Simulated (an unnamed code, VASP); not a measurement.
## Two plane-wave programs on Zn

```
CELL_PARAMETERS angstrom
4.35289 0.00000 0.00000
-2.17644 3.76971 0.00000
0.00000 0.00000 2.67824
ATOMIC_POSITIONS crystal
Zn 0.00000 0.00000 0.00000
Zn 0.33333 0.66667 0.50000
Zn 0.66667 0.33333 0.50000
```

Alike in both runs: functional r2SCAN; k mesh 8 × 8 × 12; occupations fermi-dirac, width 0.1 eV; no spin polarisation.

The unnamed code relaxed the structure, and its values are those at the end. VASP's run is a single point on that final structure, the one shown.

```csv
,VASP,unnamed code
version,VASP 6.6.1,unnamed code
potentials or method,"VASP PAW PBE potentials, release 64 (Zn)","plane waves (500 eV) with PAW, scalar-relativistic"
plane-wave cutoff (eV),520,500
valence electrons in the cell,36,36
```

|  | VASP | unnamed code | unnamed code less VASP |
| --- | --- | --- | --- |
| pressure (GPa) | 0.4 | 0.0 | -0.45 |

VASP's potentials were made for PBE, not for r2SCAN.

Time and hardware:

|  | unnamed code | VASP |
| --- | --- | --- |
| wall time | 82 s | not given |
| run on | 1 thread | 1 core |
| processor | Intel Xeon Platinum 8259CL (Skylake/Cascade Lake) | Intel Xeon Platinum 8488C (Sapphire Rapids) |
| launch command | `dft run input.yaml --threads 1 --pin off --max-ram 3584MiB --backend cpu --events-out ev --progress --plain --runs-dir out` | `mpirun -np 1 vasp_std > vasp.out` |

Each time is that of a single run on a shared host, so it is rough. The unnamed code's time covers its whole relaxation, of 6 steps. The unnamed code was a development build. These times show the scale of the cost.
